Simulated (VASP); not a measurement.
# LaFe2O (P4/mmm) in VASP: notebook

The runs below take LaFe2O through single point, with PBE.

Program: VASP 6.6.1. These are calculated values, not measurements. Logs are shortened: lines on timing, memory, paths and dates and some standing lists are left out, and cuts for length are marked.

## (1) The cell of the first run

Symmetry: P4/mmm, No. 123, tetragonal system. Conventional cell: a = 3.093 Å, b = 3.093 Å, c = 6.330 Å, α = 90.00°, β = 90.00°, γ = 90.00°. La (site symmetry 4/mmm) has 8 Fe at 2.83 Å and 4 La at 3.09 Å and 2 O at 3.17 Å within 3.7 Å. Within 3.4 Å of Fe (site symmetry 4mm) lie 4 O at 2.58 Å and 5 Fe at 2.73 to 3.09 Å and 4 La at 2.83 Å. Within 3.4 Å of O (site symmetry 4/mmm) lie 8 Fe at 2.58 Å and 4 O at 3.09 Å and 2 La at 3.17 Å.

The cell was generated, and may not be a known phase.

## (2) Single point, PBE, collinear spin, ferromagnetic start

Input file INCAR:

```
SYSTEM = LaFe2O
ALGO     = Normal         ! electronic algorithm
EDIFF    = 1E-6           ! SCF threshold, eV
ENCUT    = 600            ! plane-wave cutoff, eV
GGA      = PE             ! functional
GGA_COMPAT= .FALSE.      
ISIF     = 2              ! what is computed and relaxed
ISMEAR   = 0              ! smearing method
ISPIN    = 2              ! spin polarisation
LASPH    = .TRUE.         ! aspherical terms in the spheres
LCHARG   = .TRUE.         ! write CHGCAR
LELF     = .TRUE.         ! ELF
LMAXMIX  = 6              ! l up to which the mixer works
LORBIT   = 11             ! projections on sites
LREAL    = .FALSE.        ! projectors in reciprocal space
LVHAR    = .TRUE.       
LWAVE    = .FALSE.        ! write WAVECAR
MAGMOM   = 0 4 4 0        ! initial moments
NBANDS   = 28             ! bands
NELM     = 200            ! most SCF steps
PREC     = Accurate       ! precision mode
SIGMA    = 0.1            ! smearing width, eV
```

Input file KPOINTS:

```
k-points
0
G
  6 6 4
  0 0 0
```

Input file POSCAR:

```
LaFe2O
1.0
    3.0934506400      0.0000000000      0.0000000000
    0.0000000000      3.0934506400      0.0000000000
    0.0000000000      0.0000000000      6.3303515300
La Fe O
1 2 1
Direct
    0.0000000000      0.0000000000      0.0000000000
    0.5000000000      0.5000000000      0.2842630100
    0.5000000000      0.5000000000      0.7157369900
    0.0000000000      0.0000000000      0.5000000000
```

Potentials or basis: VASP PAW PBE potentials, release 64 (La, Fe, O).

Run with:

```console
> cat potpaw_PBE.64/La/POTCAR potpaw_PBE.64/Fe/POTCAR potpaw_PBE.64/O/POTCAR > POTCAR
> mpirun -np 1 vasp_std > vasp.out
```

OUTCAR:

```text
SYSTEM = LaFe2O
   EDIFF = 1E-6
   ENCUT = 600
   GGA = PE
   ISIF = 2
   ISMEAR = 0
   ISPIN = 2
   LASPH = .TRUE.
   LORBIT = 11
   LREAL = .FALSE.
   NELM = 200
   PREC = Accurate

 ion  position               nearest neighbor table
   1  0.000  0.000  0.000-   2 2.83   3 2.83   2 2.83   3 2.83   2 2.83   3 2.83   2 2.83   3 2.83

   2  0.500  0.500  0.284-   3 2.73   1 2.83   1 2.83   1 2.83   1 2.83
   3  0.500  0.500  0.716-   2 2.73   1 2.83   1 2.83   1 2.83   1 2.83
   4  0.000  0.000  0.500-

  LATTYP: Found a simple tetragonal cell.
 ALAT       =     3.0934506400
 C/A-ratio  =     2.0463722447

  Lattice vectors:

 A1 = (   3.0934506400,   0.0000000000,   0.0000000000)
 A2 = (   0.0000000000,   3.0934506400,   0.0000000000)
 A3 = (   0.0000000000,   0.0000000000,   6.3303515300)

Analysis of symmetry for initial positions (statically):
=====================================================================
 Subroutine PRICEL returns:
 Original cell was already a primitive cell.

 Routine SETGRP: Setting up the symmetry group for a
 simple tetragonal supercell.

 Subroutine GETGRP returns: Found 16 space group operations
 (whereof 16 operations were pure point group operations)
 out of a pool of 16 trial point group operations.

The static configuration has the point symmetry D_4h.

Analysis of symmetry for dynamics (positions and initial velocities):
=====================================================================
 Subroutine PRICEL returns:
 Original cell was already a primitive cell.

 Routine SETGRP: Setting up the symmetry group for a
 simple tetragonal supercell.

 Subroutine GETGRP returns: Found 16 space group operations
 (whereof 16 operations were pure point group operations)
 out of a pool of 16 trial point group operations.

The dynamic configuration has the point symmetry D_4h.

Analysis of structural, dynamic, and magnetic symmetry:
=====================================================================
 Subroutine PRICEL returns:
 Original cell was already a primitive cell.

 Routine SETGRP: Setting up the symmetry group for a
 simple tetragonal supercell.

 Subroutine GETGRP returns: Found 16 space group operations
 (whereof 16 operations were pure point group operations)
 out of a pool of 16 trial point group operations.

The overall configuration has the point symmetry D_4h.

[... 128 lines left out ...]
   LHFCALC =     F    Hartree Fock is set to
   AEXX    =    0.0000 exact exchange contribution
   IVDW    =     0    specifies the selected vdW correction
   LEPSILON=     F    determine dielectric tensor
   LRPA    =     F    only Hartree local field effects (RPA)
 spin polarized calculation
 Gauss-broadening in eV      SIGMA  =   0.10
  energy-cutoff  :      600.00
  volume of cell :       60.58
 maximum number of plane-waves:      2056
 NGX is ok and might be reduce to    28
   NGX = 13   NGY = 13   NGZ = 25

 number of electron      33.0000006 magnetization       6.0185753

 Free energy of the ion-electron system (eV)
  ---------------------------------------------------
  ext. energy  EPLUGINS =         0.00000000
  ---------------------------------------------------
  free energy    TOTEN  =       -24.30060458 eV

  energy without entropy =      -24.27143727  energy(sigma->0) =      -24.28602092

 E-fermi :   7.5798     XC(G=0): -11.6127

 val. band max:        7.5672177302   @ k =   0.1667   0.1667   0.2500
 cond. band min:       7.5865895434   @ k =   0.5000   0.1667   0.5000
 fundamental gap:      0.0193718133
 Fermi energy:         7.5797506683

 spin component 1

 k-point     1 :       0.0000    0.0000    0.0000
  band No.  band energies     occupation
      1     -24.5943      1.00000
      2     -10.3707      1.00000
      3      -8.7710      1.00000
      4      -6.8406      1.00000
      5      -6.8406      1.00000
      6       2.7695      1.00000
[... 733 lines left out ...]
     27      11.4325      0.00000
     28      11.4351      0.00000

 [... further k-points ...]

 spin component 2

 k-point     1 :       0.0000    0.0000    0.0000
  band No.  band energies     occupation
      1     -24.6644      1.00000
      2      -9.8295      1.00000
      3      -8.8368      1.00000
      4      -6.8963      1.00000
      5      -6.8963      1.00000
      6       3.4227      1.00000
[... 733 lines left out ...]
     27      11.5387      0.00000
     28      11.7449      0.00000

 [... further k-points ...]

------------------------ aborting loop because EDIFF is reached ----------------------------------------

  FORCE on cell =-STRESS in cart. coord.  units (eV):
  Direction    XX          YY          ZZ          XY          YZ          ZX
  --------------------------------------------------------------------------------------
  -------------------------------------------------------------------------------------
  Total        2.6781115      2.6781115     -0.0198760      0.0000000      0.0000000      0.0000000
  in kB       70.8312693     70.8312693     -0.5256841      0.0000000      0.0000000      0.0000000
  external PRESSURE =      47.0456181 kB  Pullay stress =       0.0000000 kB

 VOLUME and BASIS-vectors are now :
 -----------------------------------------------------------------------------
  energy-cutoff  :      600.00
  volume of cell :       60.58
      direct lattice vectors                 reciprocal lattice vectors
     3.093450640  0.000000000  0.000000000     0.323263603  0.000000000  0.000000000
     0.000000000  3.093450640  0.000000000     0.000000000  0.323263603  0.000000000
     0.000000000  0.000000000  6.330351530     0.000000000  0.000000000  0.157969110

 POSITION                                       TOTAL-FORCE (eV/Angst)
 -----------------------------------------------------------------------------------
      0.00000      0.00000      0.00000         0.000000      0.000000      0.000000
      1.54673      1.54673      1.79948         0.000000      0.000000      2.847606
      1.54673      1.54673      4.53087         0.000000      0.000000     -2.847606
      0.00000      0.00000      3.16518         0.000000      0.000000      0.000000
 -----------------------------------------------------------------------------------
    total drift:                                0.000000      0.000000      0.000000

  FREE ENERGIE OF THE ION-ELECTRON SYSTEM (eV)
  ---------------------------------------------------
  free  energy   TOTEN  =       -24.3006045783 eV

  energy  without entropy=      -24.2714372697  energy(sigma->0) =      -24.28602092

 total charge

# of ion       s       p       d       f       tot
--------------------------------------------------
    1        2.093   5.507   1.283   0.268   9.151
    2        0.417   0.258   6.174   0.000   6.848
    3        0.417   0.258   6.174   0.000   6.848
    4        1.593   3.190   0.000   0.000   4.783
--------------------------------------------------
tot          4.520   9.213  13.630   0.268  27.631

 magnetization (x)

# of ion       s       p       d       f       tot
--------------------------------------------------
    1       -0.020   0.042  -0.169   0.000  -0.148
    2        0.058   0.007   2.827   0.000   2.892
    3        0.058   0.007   2.827   0.000   2.892
    4        0.009   0.303   0.000   0.000   0.311
--------------------------------------------------
tot          0.104   0.359   5.485   0.000   5.948
```

OSZICAR:

```text
N       E                     dE             d eps       ncg     rms          rms(c)
DAV:   1     0.274314467695E+03    0.27431E+03   -0.14331E+04  3752   0.202E+03
DAV:   2     0.176131546597E+02   -0.25670E+03   -0.23327E+03  3592   0.315E+02
DAV:   3    -0.314418738533E+02   -0.49055E+02   -0.43943E+02  4408   0.142E+02
[... 21 lines left out ...]
DAV:  25    -0.243006000896E+02   -0.62379E-05   -0.23702E-04  4728   0.644E-02    0.752E-03
DAV:  26    -0.243006043539E+02   -0.42643E-05   -0.67905E-05  5292   0.279E-02    0.651E-03
DAV:  27    -0.243006038861E+02    0.46780E-06   -0.52396E-05  4480   0.343E-02    0.265E-03
DAV:  28    -0.243006043303E+02   -0.44421E-06   -0.20846E-05  4744   0.257E-02    0.375E-03
DAV:  29    -0.243006045783E+02   -0.24799E-06   -0.12522E-06  2968   0.738E-03
   1 F= -.24300605E+02 E0= -.24286021E+02  d E =-.291673E-01  mag=     6.0186
```

stdout:

```text
POSCAR found type information on POSCAR LaFeO
 POSCAR found :  3 types and       4 ions
 scaLAPACK will be used
 LDA part: xc-table for (Slater+PW92), standard interpolation
 POSCAR, INCAR and KPOINTS ok, starting setup
 FFT: planning ... GRIDC
 FFT: planning ... GRID_SOFT
 FFT: planning ... GRID
 WAVECAR not read
 entering main loop
```

Wall time 6.1 min (1 thread of Oxide Virtual Turin-like, shared host); peak memory 0.28 GiB.

What came out:

```yaml
Free_energy: -24.3006 eV
Pressure: 4.7 GPa
Largest_force: 2.848 eV/Å
Net_moment: 6.02 μB per cell
Site_moments: La -0.15; Fe +2.89; O +0.31 μB
Valence_electrons_inside_the_program's_atomic_spheres: La 9.15; Fe 6.85; O 4.78
```

Forces on the atoms (eV/Å):
```
La   0.000  0.000  0.000
Fe   0.000  0.000  2.848
Fe   0.000  0.000 -2.848
O    0.000  0.000  0.000
```

Stress tensor (GPa, compression positive):
```
 7.08  0.00  0.00
 0.00  7.08  0.00
 0.00  0.00 -0.05
```

Levels at points of the mesh, in eV from the Fermi level:
Spin up:
| k point | band 15 | band 16 | band 17 | band 18 | band 19 | band 20 | band 21 | band 22 | band 23 | band 24 |
| --- | --- | --- | --- | --- | --- | --- | --- | --- | --- | --- |
| (0.00, 0.00, 0.00) | -2.44 | -2.43 | -1.63 | -1.49 | -1.49 | 0.03 | 0.17 | 1.58 | 2.91 | 3.30 |
| (0.50, 0.00, 0.00) | -2.09 | -2.05 | -1.91 | -1.19 | -1.17 | 0.51 | 1.47 | 1.56 | 2.83 | 2.89 |
| (0.50, 0.50, 0.00) | -1.79 | -1.77 | -1.77 | -1.47 | -1.20 | 0.51 | 0.51 | 1.73 | 2.94 | 2.94 |
| (0.00, 0.00, 0.50) | -2.21 | -2.21 | -1.70 | -1.70 | -0.97 | -0.88 | 0.06 | 2.62 | 2.74 | 2.91 |
| (0.50, 0.00, 0.50) | -2.61 | -2.26 | -2.01 | -1.27 | -1.06 | 1.02 | 1.05 | 2.55 | 2.90 | 3.48 |
| (0.50, 0.50, 0.50) | -2.33 | -1.93 | -1.91 | -1.21 | -0.91 | 1.57 | 1.59 | 1.59 | 2.58 | 2.58 |
Spin down:
```tsv
k point	band 10	band 11	band 12	band 13	band 14	band 15	band 16	band 17
(0.00, 0.00, 0.00)	-2.21	-2.21	-1.24	0.21	0.21	0.55	0.59	0.62
(0.50, 0.00, 0.00)	-1.53	-1.27	-0.49	-0.18	0.27	0.35	0.36	0.42
(0.50, 0.50, 0.00)	-2.10	-2.10	-0.76	0.37	0.50	0.50	0.71	0.90
(0.00, 0.00, 0.50)	-2.20	-1.43	-0.88	-0.37	0.24	0.24	0.52	0.53
(0.50, 0.00, 0.50)	-1.39	-1.23	-0.39	-0.23	-0.20	-0.02	0.22	0.32
(0.50, 0.50, 0.50)	-2.14	-2.14	-0.72	0.12	0.38	0.38	0.90	0.91
```

Caveat: the stress differs along the axes, from -0 to 7 GPa; spin-orbit coupling is left out, which moves the levels of the heavy elements; the run started ferromagnetic, and an antiferromagnetic order may lie lower in energy; forces of over 1 eV/Å act on the atoms, so gaps and moduli don't describe the material at rest.

[end of part 1 of 2]
